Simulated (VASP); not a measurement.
# NdGaO2 (P6/mmm) in VASP: relaxation of cell and atoms with PBE

Aim: the relaxation of cell and atoms of NdGaO2 with PBE.

Everything below comes from runs of VASP 6.6.1. Logs are shortened: lines on timing, memory, paths and dates and some standing lists are left out, and cuts for length are marked.

### Step 1. The cell of the first run

Symmetry: P6/mmm, No. 191, hexagonal system. The conventional cell has a = 3.815 Å, b = 3.815 Å, c = 5.713 Å, α = 90.00°, β = 90.00°, γ = 120.00°. Nd (site symmetry 6/mmm) has 2 Ga at 2.86 Å and 12 O at 3.61 Å and 6 Nd at 3.82 Å within 3.9 Å. Within 2.9 Å of Ga (site symmetry 6/mmm) lie 6 O at 2.20 Å and 2 Nd at 2.86 Å. O (site symmetry -6m2) has 3 Ga at 2.20 Å and 3 O at 2.20 Å within 2.9 Å.

The cell was generated, and may not be a known phase.

### Step 2. Relaxation of cell and atoms, PBE

Contents of INCAR:

```
SYSTEM = NdGaO2
PREC = Accurate
ENCUT = 600
EDIFF = 1E-7
ISMEAR = 0
SIGMA = 0.1
LREAL = .False.
LASPH = .True.
NELM = 200
ALGO = Normal
ISIF = 3
LWAVE = .False.
LCHARG = .False.
GGA = PE
IBRION = 2
NSW = 100
EDIFFG = -0.01
GGA_COMPAT = .False.
NELMIN = 4
LMAXMIX = 6
```

Contents of KPOINTS:

```
Automatic mesh
0
Gamma
  12 12 8
  0 0 0
```

Contents of POSCAR:

```
NdGaO2
1.0
    3.8150332650      0.0000000000      0.0000000000
   -1.9075166325      3.3039157238      0.0000000000
    0.0000000000      0.0000000000      5.7132745913
Nd Ga O
1 1 2
Direct
    0.0000000000      0.0000000000      0.5000000000
    0.0000000000      0.0000000000      0.0000000000
    0.3333333333      0.6666666667      0.0000000000
    0.6666666667      0.3333333333      0.0000000000
```

Potentials or basis: VASP PAW PBE potentials, release 64 (Nd_3, Ga_d, O), 4f in core.

Command:

```bash
cat potpaw_PBE.64/Nd_3/POTCAR potpaw_PBE.64/Ga_d/POTCAR potpaw_PBE.64/O/POTCAR > POTCAR
mpirun -np 1 vasp_std > vasp.out
```

OUTCAR:

```text
SYSTEM = NdGaO2
   PREC = Accurate
   ENCUT = 600
   EDIFF = 1E-7
   ISMEAR = 0
   LREAL = .False.
   LASPH = .True.
   NELM = 200
   ISIF = 3
   GGA = PE
   IBRION = 2
   NSW = 100
   EDIFFG = -0.01
   NELMIN = 4

 ion  position               nearest neighbor table
   1  0.000  0.000  0.500-   2 2.86   2 2.86
   2  0.000  0.000  0.000-   3 2.20   4 2.20   4 2.20   3 2.20   4 2.20   3 2.20   1 2.86   1 2.86

   3  0.333  0.667  0.000-   2 2.20   2 2.20   2 2.20
   4  0.667  0.333  0.000-   2 2.20   2 2.20   2 2.20

  LATTYP: Found a hexagonal cell.
 ALAT       =     3.8150332650
 C/A-ratio  =     1.4975687483

  Lattice vectors:

 A1 = (   3.8150332650,   0.0000000000,   0.0000000000)
 A2 = (  -1.9075166325,   3.3039157238,   0.0000000000)
 A3 = (   0.0000000000,   0.0000000000,   5.7132745913)

Analysis of symmetry for initial positions (statically):
=====================================================================
 Subroutine PRICEL returns:
 Original cell was already a primitive cell.

 Routine SETGRP: Setting up the symmetry group for a
 hexagonal supercell.

 Subroutine GETGRP returns: Found 24 space group operations
 (whereof 24 operations were pure point group operations)
 out of a pool of 24 trial point group operations.

The static configuration has the point symmetry D_6h.

Analysis of symmetry for dynamics (positions and initial velocities):
=====================================================================
 Subroutine PRICEL returns:
 Original cell was already a primitive cell.

 Routine SETGRP: Setting up the symmetry group for a
 hexagonal supercell.

 Subroutine GETGRP returns: Found 24 space group operations
 (whereof 24 operations were pure point group operations)
 out of a pool of 24 trial point group operations.

The dynamic configuration has the point symmetry D_6h.

 Subroutine INISYM returns: Found 24 space group operations
 (whereof 24 operations are pure point group operations),
 and found     1 'primitive' translations

----------------------------------------------------------------------------------------

                                     Primitive cell

  volume of cell :      72.0132

  direct lattice vectors                    reciprocal lattice vectors
     3.815033265  0.000000000  0.000000000     0.262120912  0.151335579  0.000000000
    -1.907516632  3.303915724  0.000000000     0.000000000  0.302671159  0.000000000
     0.000000000  0.000000000  5.713274591     0.000000000  0.000000000  0.175030971

  length of vectors
     3.815033265  3.815033265  5.713274591     0.302671159  0.302671159  0.175030971

  position of ions in fractional coordinates (direct lattice)
     0.000000000  0.000000000  0.500000000
     0.000000000  0.000000000  0.000000000
     0.333333333  0.666666667  0.000000000
     0.666666667  0.333333333  0.000000000

  ion indices of the primitive-cell ions
   primitive index   ion index
                 1           1
                 2           2
                 3           3
                 4           4

----------------------------------------------------------------------------------------

 KPOINTS: Automatic mesh

Automatic generation of k-mesh.
 Grid dimensions read from file:
 generate k-points for:   12   12    8

 Generating k-lattice:

  Cartesian coordinates                     Fractional coordinates (reciprocal lattice)
     0.021843409  0.012611298  0.000000000     0.083333333  0.000000000  0.000000000
     0.000000000  0.025222597  0.000000000     0.000000000  0.083333333  0.000000000
     0.000000000  0.000000000  0.021878871     0.000000000  0.000000000  0.125000000

  Length of vectors
     0.025222597  0.025222597  0.021878871

  Shift w.r.t. Gamma in fractional coordinates (k-lattice)
     0.000000000  0.000000000  0.000000000

 Subroutine IBZKPT returns following result:
 ===========================================

 Found     95 irreducible k-points:

 Following reciprocal coordinates:
            Coordinates               Weight
  0.000000  0.000000  0.000000      1.000000
  0.083333  0.000000  0.000000      6.000000
  0.166667  0.000000  0.000000      6.000000
  0.250000  0.000000  0.000000      6.000000
  0.333333  0.000000  0.000000      6.000000
  0.416667 -0.000000  0.000000      6.000000
[... 16 lines left out ...]
  0.250000  0.000000  0.125000     12.000000
  0.333333  0.000000  0.125000     12.000000
 [... further k-points ...]
   k-points           NKPTS =     95   k-points in BZ     NKDIM =     95   number of bands    NBANDS=     22
   number of dos      NEDOS =    301   number of ions     NIONS =      4
   total plane-waves  NPLWV =  43200
   dimension x,y,z NGX =    30 NGY =   30 NGZ =   48
   dimension x,y,z NGXF=    60 NGYF=   60 NGZF=   96
   ions per type =               1   1   2
   NGX,Y,Z   is equivalent  to a cutoff of  13.07, 13.07, 13.97 a.u.
   NGXF,Y,Z  is equivalent  to a cutoff of  26.15, 26.15, 27.93 a.u.
 SYSTEM =  NdGaO2
   PREC   = accura    normal or accurate (medium, high low for compatibility)
   ISTART =      0    job   : 0-new  1-cont  2-samecut
   ICHARG =      2    charge: 1-file 2-atom 10-const
   ISPIN  =      1    spin polarized calculation?
   LNONCOLLINEAR =      F non collinear calculations
   LSORBIT =      F    spin-orbit coupling
   LASPH  =      T    aspherical Exc in radial PAW
   ENCUT  =  600.0 eV  44.10 Ry    6.64 a.u.   7.62  7.62 11.41*2*pi/ulx,y,z
   NELM   =    200;   NELMIN=  4; NELMDL= -5     # of ELM steps
   EDIFF  = 0.1E-06   stopping-criterion for ELM
   LREAL  =      F    real-space projection
   EDIFFG = -.1E-01   stopping-criterion for IOM
   NSW    =    100    number of steps for IOM
   IBRION =      2    ionic relax: 0-MD 1-quasi-New 2-CG
   NFREE  =      1    steps in history (QN), initial steepest desc. (CG)
   ISIF   =      3    stress and relaxation
   ISYM   =      2    0-nonsym 1-usesym 2-fastsym
   POTIM  = 0.5000    time-step for ionic-motion
   TEBEG  =    0.0;   TEEND  =   0.0 temperature during run
   PSTRESS=    0.0 pullay stress
   NELECT =      36.0000    total number of electrons
   NUPDOWN=      -1.0000    fix difference up-down
   EMIN   =  10.00;   EMAX   =-10.00  energy-range for DOS
   EFERMI =   0.00;   METHOD = LEGACY
   ISMEAR =     0;   SIGMA  =   0.10  broadening in eV -4-tet -1-fermi 0-gaus
   EFERMI_NEDOS =   21; number of points for ismear=-14 and -15
   IALGO  =     38    algorithm
   IMIX   =      4    mixing-type and parameters
     AMIX     =   0.40;   BMIX     =  1.00
     AMIX_MAG =   1.60;   BMIX_MAG =  1.00
  volume/ion in A,a.u.               =      18.00       121.49
  Fermi-wavevector in a.u.,A,eV,Ry     =   1.299286  2.455295 22.968607  1.688145
  Thomas-Fermi vector in A             =   2.430560
   LORBIT       =      0    0 simple, 1 ext, 2 COOP (PROOUT), +10 PAW based schemes
   GGA     = PE    functional components
   LHFCALC =     F    Hartree Fock is set to
   AEXX    =    0.0000 exact exchange contribution
   IVDW    =     0    specifies the selected vdW correction
   LEPSILON=     F    determine dielectric tensor
   LRPA    =     F    only Hartree local field effects (RPA)
 conjugate gradient relaxation of ions
 non-spin polarized calculation
 Gauss-broadening in eV      SIGMA  =   0.10
  energy-cutoff  :      600.00
  volume of cell :       72.01
 maximum number of plane-waves:      2441
   NGX = 15   NGY = 15   NGZ = 23

--------------------------------------- Ionic step        1  -------------------------------------------

 number of electron      35.9999998 magnetization

 Free energy of the ion-electron system (eV)
  ---------------------------------------------------
  ext. energy  EPLUGINS =         0.00000000
  ---------------------------------------------------
  free energy    TOTEN  =       -17.27472636 eV

  energy without entropy =      -17.24832356  energy(sigma->0) =      -17.26152496

------------------------ aborting loop because EDIFF is reached ----------------------------------------

  FORCE on cell =-STRESS in cart. coord.  units (eV):
  Direction    XX          YY          ZZ          XY          YZ          ZX
  --------------------------------------------------------------------------------------
  -------------------------------------------------------------------------------------
  Total        0.1799911      0.1799911      0.0371824      0.0000000     -0.0000000      0.0000000
  in kB        4.0045080      4.0045080      0.8272486      0.0000000     -0.0000000      0.0000000
  external PRESSURE =       2.9454215 kB  Pullay stress =       0.0000000 kB
[... 61 lines left out ...]
  energy  without entropy=      -17.2486086537  energy(sigma->0) =      -17.26181685

--------------------------------------- Ionic step        3  -------------------------------------------

 number of electron      35.9999999 magnetization

 Free energy of the ion-electron system (eV)
  ---------------------------------------------------
  ext. energy  EPLUGINS =         0.00000000
  ---------------------------------------------------
  free energy    TOTEN  =       -17.27504448 eV

  energy without entropy =      -17.24863075  energy(sigma->0) =      -17.26183762

 E-fermi :   3.7264     XC(G=0): -10.1045

 val. band max:        3.7154013410   @ k =   0.4167  -0.0000   0.3750
 cond. band min:       3.7396681396   @ k =   0.4167   0.1667   0.1250
 fundamental gap:      0.0242667986
 Fermi energy:         3.7264063751

 k-point     1 :       0.0000    0.0000    0.0000
  band No.  band energies     occupation
      1     -34.9891      2.00000
      2     -16.2043      2.00000
      3     -15.8091      2.00000
      4     -15.8091      2.00000
      5     -15.6474      2.00000
      6     -12.0480      2.00000
[... 574 lines left out ...]
      6     -13.1709      2.00000
[... 14 lines left out ...]
     21       5.4450      0.00000
     22       6.2610      0.00000

 [... further k-points ...]

------------------------ aborting loop because EDIFF is reached ----------------------------------------

  FORCE on cell =-STRESS in cart. coord.  units (eV):
  Direction    XX          YY          ZZ          XY          YZ          ZX
  --------------------------------------------------------------------------------------
  -------------------------------------------------------------------------------------
  Total        0.0038581      0.0038581     -0.0278453      0.0000000     -0.0000000     -0.0000000
  in kB        0.0855081      0.0855081     -0.6171428      0.0000000     -0.0000000     -0.0000000
  external PRESSURE =      -0.1487088 kB  Pullay stress =       0.0000000 kB
[... 19 lines left out ...]
  FREE ENERGIE OF THE ION-ELECTRON SYSTEM (eV)
  ---------------------------------------------------
  free  energy   TOTEN  =       -17.2750444838 eV

  energy  without entropy=      -17.2486307487  energy(sigma->0) =      -17.26183762

 reached required accuracy - stopping structural energy minimisation
```

Run time: 5 min. Hardware: 1 thread of Intel Xeon Platinum 8375C at 2.90GHz (Ice Lake), shared host; peak memory 0.35 GiB.

Results:

| Item | Value |
| --- | --- |
| Free energy | -17.2750 eV |
| Relaxed volume | 18.07 Å³/atom |
| Relaxed cell | a = 3.822 Å, b = 3.822 Å, c = 5.715 Å, α = 90.00°, β = 90.00°, γ = 120.00° |
| Space group after relaxing (to 0.1 Å) | P6/mmm (No. 191) |
| Energy gained by relaxing | 0.1 meV/atom |
| Ionic steps | 3 |
| Pressure after relaxing | 0.0 GPa |
| Band gap on the k mesh | zero (bands 18 and 19 overlap by 1.51 eV) |

Step by step:
| step | energy change (eV) | largest force (eV/Å) | pressure (GPa) | volume (Å³) |
| --- | --- | --- | --- | --- |
| 1 | 0.0000 | 0.0000 | 0.29 | 72.01 |
| 2 | -0.0003 | 0.0000 | -0.09 | 72.36 |
| 3 | -0.0003 | 0.0000 | -0.01 | 72.29 |

Final structure:
```yaml
crystal:
  lattice:
    - [3.82166, 0.00000, 0.00000]
    - [-1.91083, 3.30966, 0.00000]
    - [0.00000, 0.00000, 5.71533]
  atoms:
    - { symbol: Nd, position: [0.00000, 0.00000, 0.50000] }
    - { symbol: Ga, position: [0.00000, 0.00000, 0.00000] }
    - { symbol: O, position: [0.33333, 0.66667, 0.00000] }
    - { symbol: O, position: [0.66667, 0.33333, 0.00000] }
```

Caveat: spin-orbit coupling is left out, which moves the levels of the heavy elements; the 4f electrons are frozen in the core, so they carry no moment and show no levels; the run has no spin polarisation. With open d or f shells a metallic result of PBE can be an artefact of self-interaction; +U or a hybrid may open a gap.

The gap in the log of VASP goes by the Fermi energy; the results here count the filled bands.